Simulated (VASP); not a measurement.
# Ta3B2N (P4/mmm) in VASP: notebook

Runs on Ta3B2N. Level: PBE. Tasks: single point.

All numbers are computed with VASP 6.6.1; they aren't measurements. Logs are shortened: lines on timing, memory, paths and dates and some standing lists are left out, and cuts for length are marked.

**1. The cell of the first run**

Symmetry: P4/mmm, No. 123, tetragonal system. The conventional cell has a = 3.800 Å, b = 3.800 Å, c = 6.413 Å, α = 90.00°, β = 90.00°, γ = 90.00°. Within 1.9 Å of Ta (site symmetry 4mm) lie 1 N at 1.46 Å and 1 B at 1.75 Å. Within 3.5 Å of Ta (site symmetry 4/mmm) lie 6 B at 2.69 to 3.21 Å and 8 Ta at 3.21 Å. B (site symmetry 4/mmm) has 2 Ta at 1.75 Å within 2.3 Å. B (site symmetry 4/mmm) has 4 N at 2.69 Å and 10 Ta at 3.06 to 3.21 Å within 3.5 Å. N (site symmetry 4/mmm) has 2 Ta at 1.46 Å within 1.9 Å.

The cell was generated, and may not be a known phase.

**2. Single point, PBE, collinear spin**

INCAR

```
PREC = Accurate ; ENCUT = 600
EDIFF = 1E-6 ; ISMEAR = 0
SIGMA = 0.1 ; LREAL = False
LASPH = True ; NELM = 200
ALGO = Normal ; ISIF = 2
LWAVE = False ; LCHARG = True
ISPIN = 2 ; MAGMOM = 1 1 1 0 0 0
LORBIT = 11 ; LMAXMIX = 4
GGA = PE ; LELF = True
LVHAR = True ; NBANDS = 35
GGA_COMPAT = False
```

KPOINTS

```
Automatic mesh
0
Gamma
  4 4 4
```

POSCAR

```
Ta3B2N
1.0
    3.7995980100      0.0000000000      0.0000000000
    0.0000000000      3.7995980100      0.0000000000
    0.0000000000      0.0000000000      6.4126786900
Ta B N
3 2 1
Direct
    0.0000000000      0.0000000000      0.2270120100
    0.0000000000      0.0000000000      0.7729879900
    0.5000000000      0.5000000000      0.5000000000
    0.0000000000      0.0000000000      0.5000000000
    0.5000000000      0.5000000000      0.0000000000
    0.0000000000      0.0000000000      0.0000000000
```

Potentials or basis: VASP PAW PBE potentials, release 64 (Ta_pv, B, N).

Command:

```sh
cat potpaw_PBE.64/Ta_pv/POTCAR potpaw_PBE.64/B/POTCAR potpaw_PBE.64/N/POTCAR > POTCAR
mpirun -np 1 vasp_std > vasp.out
```

OUTCAR:

```text
PREC = Accurate
   ENCUT = 600
   EDIFF = 1E-6
   ISMEAR = 0
   LREAL = False
   LASPH = True
   NELM = 200
   ISIF = 2
   ISPIN = 2
   LORBIT = 11
   GGA = PE

 ion  position               nearest neighbor table
   1  0.000  0.000  0.227-   6 1.46   4 1.75   2 2.91   3 3.21   3 3.21   3 3.21   3 3.21   2 3.50

   2  0.000  0.000  0.773-   6 1.46   4 1.75   1 2.91   3 3.21   3 3.21   3 3.21   3 3.21   1 3.50

   3  0.500  0.500  0.500-   4 2.69   4 2.69   4 2.69   4 2.69   2 3.21   2 3.21   1 3.21   2 3.21
                             1 3.21   1 3.21   2 3.21   1 3.21
   4  0.000  0.000  0.500-   1 1.75   2 1.75   3 2.69   3 2.69   3 2.69   3 2.69
   5  0.500  0.500  0.000-
   6  0.000  0.000  0.000-   1 1.46   2 1.46

  LATTYP: Found a simple tetragonal cell.
 ALAT       =     3.7995980100
 C/A-ratio  =     1.6877255628

  Lattice vectors:

 A1 = (   3.7995980100,   0.0000000000,   0.0000000000)
 A2 = (   0.0000000000,   3.7995980100,   0.0000000000)
 A3 = (   0.0000000000,   0.0000000000,   6.4126786900)

Analysis of symmetry for initial positions (statically):
=====================================================================
 Subroutine PRICEL returns:
 Original cell was already a primitive cell.

 Routine SETGRP: Setting up the symmetry group for a
 simple tetragonal supercell.

 Subroutine GETGRP returns: Found 16 space group operations
 (whereof 16 operations were pure point group operations)
 out of a pool of 16 trial point group operations.

The static configuration has the point symmetry D_4h.

Analysis of symmetry for dynamics (positions and initial velocities):
=====================================================================
 Subroutine PRICEL returns:
 Original cell was already a primitive cell.

 Routine SETGRP: Setting up the symmetry group for a
 simple tetragonal supercell.

 Subroutine GETGRP returns: Found 16 space group operations
 (whereof 16 operations were pure point group operations)
 out of a pool of 16 trial point group operations.

The dynamic configuration has the point symmetry D_4h.

Analysis of structural, dynamic, and magnetic symmetry:
=====================================================================
 Subroutine PRICEL returns:
 Original cell was already a primitive cell.

 Routine SETGRP: Setting up the symmetry group for a
 simple tetragonal supercell.

 Subroutine GETGRP returns: Found 16 space group operations
 (whereof 16 operations were pure point group operations)
[... 138 lines left out ...]
 maximum number of plane-waves:      3122
   NGX = 15   NGY = 15   NGZ = 25

 number of electron      44.0000001 magnetization       0.0016504

 number of electron      44.0000001 magnetization      -0.0004912

 Free energy of the ion-electron system (eV)
  ---------------------------------------------------
  ext. energy  EPLUGINS =         0.00000000
  ---------------------------------------------------
  free energy    TOTEN  =       -34.24806163 eV

  energy without entropy =      -34.24152247  energy(sigma->0) =      -34.24479205

 E-fermi :   4.8151     XC(G=0): -11.2066

 val. band max:        4.6838079175   @ k =   0.0000   0.0000   0.5000
 cond. band min:       4.8399310215   @ k =   0.0000   0.0000   0.2500
 fundamental gap:      0.1561231040
 Fermi energy:         4.8151467622

 spin component 1

 k-point     1 :       0.0000    0.0000    0.0000
  band No.  band energies     occupation
      1     -33.2919      1.00000
      2     -32.7180      1.00000
      3     -30.5116      1.00000
      4     -30.5116      1.00000
      5     -30.4037      1.00000
      6     -30.0543      1.00000
[... 655 lines left out ...]
     33       9.2197      0.00000
     34       9.9380      0.00000
 Fermi energy:         4.8151467622

 spin component 2

 k-point     1 :       0.0000    0.0000    0.0000
  band No.  band energies     occupation
      1     -33.2918      1.00000
      2     -32.7179      1.00000
      3     -30.5113      1.00000
      4     -30.5113      1.00000
      5     -30.4034      1.00000
      6     -30.0541      1.00000
[... 655 lines left out ...]
     33       9.2198      0.00000
     34       9.9380      0.00000
 [bands above 34 left out]

------------------------ aborting loop because EDIFF is reached ----------------------------------------

  FORCE on cell =-STRESS in cart. coord.  units (eV):
  Direction    XX          YY          ZZ          XY          YZ          ZX
  --------------------------------------------------------------------------------------
  -------------------------------------------------------------------------------------
  Total      -14.0116279    -14.0116279    134.0212672      0.0000000     -0.0000000     -0.0000000
  in kB     -242.4847295   -242.4847295   2319.3672430      0.0000000     -0.0000000     -0.0000000
  external PRESSURE =     611.4659280 kB  Pullay stress =       0.0000000 kB

 VOLUME and BASIS-vectors are now :
 -----------------------------------------------------------------------------
  energy-cutoff  :      600.00
  volume of cell :       92.58
      direct lattice vectors                 reciprocal lattice vectors
     3.799598010  0.000000000  0.000000000     0.263185736  0.000000000  0.000000000
     0.000000000  3.799598010  0.000000000     0.000000000  0.263185736  0.000000000
     0.000000000  0.000000000  6.412678690     0.000000000  0.000000000  0.155941074

 POSITION                                       TOTAL-FORCE (eV/Angst)
 -----------------------------------------------------------------------------------
      0.00000      0.00000      1.45576         0.000000     -0.000000     25.871823
      0.00000      0.00000      4.95692        -0.000000     -0.000000    -25.871823
      1.89980      1.89980      3.20634        -0.000000      0.000000      0.000000
      0.00000      0.00000      3.20634        -0.000000      0.000000      0.000000
      1.89980      1.89980      0.00000        -0.000000      0.000000      0.000000
      0.00000      0.00000      0.00000        -0.000000      0.000000      0.000000
 -----------------------------------------------------------------------------------
    total drift:                                0.000000      0.000000      0.000000

  FREE ENERGIE OF THE ION-ELECTRON SYSTEM (eV)
  ---------------------------------------------------
  free  energy   TOTEN  =       -34.2480616311 eV

  energy  without entropy=      -34.2415224653  energy(sigma->0) =      -34.24479205

 total charge

# of ion       s       p       d       tot
------------------------------------------
    1        0.421   6.318   3.147   9.885
    2        0.421   6.318   3.147   9.885
    3        0.247   6.086   2.168   8.501
    4        0.806   1.382   0.000   2.188
    5        0.742   0.656   0.000   1.399
    6        1.434   2.953   0.000   4.387
--------------------------------------------------
tot          4.071  23.713   8.461  36.245

 magnetization (x)

# of ion       s       p       d       tot
------------------------------------------
    1       -0.000   0.000   0.000   0.000
    2       -0.000   0.000   0.000   0.000
    3       -0.000   0.000   0.000   0.000
    4       -0.000  -0.000   0.000  -0.000
    5       -0.000  -0.000   0.000  -0.000
    6        0.000  -0.000   0.000   0.000
--------------------------------------------------
tot         -0.000  -0.000   0.000   0.000
```

OSZICAR:

```text
N       E                     dE             d eps       ncg     rms          rms(c)
DAV:   1     0.414556118074E+03    0.41456E+03   -0.24827E+04  2520   0.136E+03
DAV:   2    -0.224693087195E+02   -0.43703E+03   -0.41899E+03  2897   0.394E+02
DAV:   3    -0.442403689325E+02   -0.21771E+02   -0.21162E+02  3202   0.835E+01
DAV:   4    -0.446416188367E+02   -0.40125E+00   -0.39840E+00  2963   0.111E+01
DAV:   5    -0.446473033432E+02   -0.56845E-02   -0.56791E-02  3124   0.123E+00    0.462E+01
DAV:   6    -0.352541567435E+02    0.93931E+01   -0.44782E+01  3069   0.326E+01    0.180E+01
DAV:   7    -0.355279863361E+02   -0.27383E+00   -0.13488E+01  3108   0.186E+01    0.106E+01
DAV:   8    -0.342646461359E+02    0.12633E+01   -0.21732E+00  2980   0.771E+00    0.580E+00
DAV:   9    -0.342494342761E+02    0.15212E-01   -0.23799E-01  2852   0.232E+00    0.987E-01
DAV:  10    -0.342477345756E+02    0.16997E-02   -0.11557E-02  2960   0.581E-01    0.423E-01
DAV:  11    -0.342479676950E+02   -0.23312E-03   -0.23145E-03  2984   0.261E-01    0.204E-01
DAV:  12    -0.342480411776E+02   -0.73483E-04   -0.40816E-04  2980   0.114E-01    0.581E-02
DAV:  13    -0.342480551405E+02   -0.13963E-04   -0.63288E-05  2985   0.509E-02    0.215E-02
DAV:  14    -0.342480621143E+02   -0.69738E-05   -0.12659E-05  2987   0.187E-02    0.864E-03
DAV:  15    -0.342480616311E+02    0.48317E-06   -0.16703E-06  1945   0.780E-03
   1 F= -.34248062E+02 E0= -.34244792E+02  d E =-.653917E-02  mag=    -0.0006
```

Wall time 4.1 min (1 thread of Oxide Virtual Turin-like, shared host); peak memory 0.27 GiB.

What came out:

* Free energy: -34.2481 eV
* Pressure: 61.1 GPa
* Largest force: 25.872 eV/Å
* Band gap on the k mesh: zero (filled and empty bands overlap)
* Net moment: 0.00 μB per cell
* Valence electrons inside the program's atomic spheres: Ta 9.88, 8.50 (each value once); B 2.19, 1.40; N 4.39

Forces on the atoms (eV/Å):
```
Ta    0.000   0.000  25.872
Ta    0.000   0.000 -25.872
Ta    0.000   0.000   0.000
B     0.000   0.000   0.000
B     0.000   0.000   0.000
N     0.000   0.000   0.000
```

Stress tensor (GPa, compression positive):
```
-24.25   0.00   0.00
  0.00 -24.25   0.00
  0.00   0.00 231.94
```

Levels at points of the mesh, in eV from the Fermi level:
Spin up:
```
           k point  band 18  band 19  band 20  band 21  band 22  band 23  band 24  band 25  band 26  band 27
(0.00, 0.00, 0.00)    -1.58    -1.58    -0.55    -0.55    -0.52    -0.51    -0.13     0.65     1.61     1.67
(0.50, 0.00, 0.00)    -3.12    -3.08    -1.37    -1.32    -1.00    -0.26     0.61     0.97     1.37     1.51
(0.50, 0.50, 0.00)    -2.34    -1.93    -1.93    -0.40     0.57     0.83     0.83     1.41     1.41     1.55
(0.00, 0.00, 0.50)    -2.71    -2.27    -1.38    -0.46    -0.39    -0.13    -0.13     1.09     1.13     1.50
(0.50, 0.00, 0.50)    -3.66    -2.34    -1.91    -1.04     0.29     0.38     1.07     1.56     1.57     2.31
(0.50, 0.50, 0.50)    -3.21    -2.01    -2.01     0.21     1.27     1.38     1.56     1.56     2.12     2.17
```
Spin down:
```csv
k point,band 19,band 20,band 21,band 22,band 23,band 24,band 25,band 26
"(0.00, 0.00, 0.00)",-1.58,-0.55,-0.55,-0.52,-0.51,-0.13,0.65,1.61
"(0.50, 0.00, 0.00)",-3.08,-1.37,-1.32,-1.00,-0.26,0.61,0.97,1.37
"(0.50, 0.50, 0.00)",-1.93,-1.93,-0.40,0.57,0.83,0.83,1.41,1.41
"(0.00, 0.00, 0.50)",-2.27,-1.38,-0.46,-0.39,-0.13,-0.13,1.09,1.13
"(0.50, 0.00, 0.50)",-2.34,-1.91,-1.04,0.29,0.38,1.07,1.56,1.57
"(0.50, 0.50, 0.50)",-2.01,-2.01,0.21,1.27,1.38,1.56,1.56,2.12
```

Caveat: the k points lie up to 0.41 Å⁻¹ apart, too coarse for converged energies and pressures of a metal; atoms lie so close that the PAW spheres overlap strongly, which falsifies energies and pressures; spin-orbit coupling is left out, which moves the levels of the heavy elements; forces of over 1 eV/Å act on the atoms, so gaps and moduli don't describe the material at rest.

**3. Single point, PBE**

INCAR

```
PREC     = Accurate       # precision mode
ENCUT    = 600            # plane-wave cutoff, eV
EDIFF    = 1E-6           # SCF threshold, eV
ISMEAR   = 0              # smearing method
SIGMA    = 0.2            # smearing width, eV
LREAL    = F              # projectors in reciprocal space
LASPH    = T              # aspherical terms in the spheres
NELM     = 120            # most SCF steps
ALGO     = Normal         # electronic algorithm
ISIF     = 2              # what is computed and relaxed
LWAVE    = F              # write WAVECAR
LCHARG   = F              # write CHGCAR
GGA      = PE             # functional
NBANDS   = 56             # bands
GGA_COMPAT= F
```

KPOINTS

```
Automatic mesh
0
Gamma
  8 4 4
```

POSCAR

```
Ta3B2N
1.0
    0.0000000000     -3.0204543782      0.0000000000
   -6.0409087563      0.0000000000      0.0000000000
    0.0000000000      0.0000000000     -8.7083541520
Ta B N
6 4 2
Direct
    0.0000000000      1.0000000000      0.7735674597
    0.0000000000      0.5000000000      0.7735674597
    1.0000000000      1.0000000000      0.2264325403
    0.0000000000      0.5000000000      0.2264325403
    0.5000000000      0.7500000000      0.5000000000
    0.5000000000      0.2500000000      0.5000000000
    1.0000000000      0.5000000000      0.5000000000
    1.0000000000      0.0000000000      0.5000000000
    0.5000000000      0.7500000000      0.0000000000
    0.5000000000      0.2500000000      0.0000000000
    0.0000000000      0.5000000000      0.0000000000
    0.0000000000      0.0000000000      0.0000000000
```

Potentials or basis: VASP PAW PBE potentials, release 64 (Ta_pv, B, N).

Command:

```sh
cat potpaw_PBE.64/Ta_pv/POTCAR potpaw_PBE.64/B/POTCAR potpaw_PBE.64/N/POTCAR > POTCAR
mpirun -np 1 vasp_std > vasp.out
```

Wall time 17 min (1 thread of Oxide Virtual Turin-like, shared host); peak memory 0.48 GiB.

The run converged. Its results:

```yaml
Free_energy: -110.1484 eV
Pressure: 0.4 GPa
Largest_force: 0.007 eV/Å
Band_gap_on_the_k_mesh: zero (bands 44 and 45 overlap by 1.05 eV)
```

Forces in eV/Å, atoms in the order of the input:
```
Ta   0.000  0.000  0.007
Ta   0.000  0.000  0.007
Ta   0.000  0.000 -0.007
Ta   0.000  0.000 -0.007
Ta   0.000  0.000  0.000
Ta   0.000  0.000  0.000
B    0.000  0.000  0.000
B    0.000  0.000  0.000
B    0.000  0.000  0.000
B    0.000  0.000  0.000
N    0.000  0.000  0.000
N    0.000  0.000  0.000
```

Stress tensor (GPa, compression positive):
```
0.32 0.00 0.00
0.00 0.32 0.00
0.00 0.00 0.43
```

Levels at points of the mesh, in eV from the Fermi level:
```
           k point  band 42  band 43  band 44  band 45  band 46  band 47
(0.00, 0.00, 0.00)    -1.29    -0.91     0.76     0.98     0.98     1.03
(0.50, 0.00, 0.00)    -1.59    -0.91     0.06     0.76     1.03     1.48
(0.00, 0.50, 0.00)    -1.15    -0.83    -0.83    -0.07    -0.07     1.33
(0.50, 0.50, 0.00)    -0.60     0.00     0.00     0.39     0.39     0.71
(0.00, 0.00, 0.50)    -1.16    -0.41    -0.28     0.53     1.18     1.18
(0.50, 0.00, 0.50)    -1.16    -1.09    -0.85     0.53     1.28     1.28
(0.00, 0.50, 0.50)    -1.26    -0.85    -0.85     0.71     0.71     1.41
(0.50, 0.50, 0.50)    -1.15    -0.09    -0.09    -0.05    -0.05     0.47
```

Caveat: spin-orbit coupling is left out, which moves the levels of the heavy elements.

The gap in the log of VASP goes by the Fermi energy; the results here count the filled bands.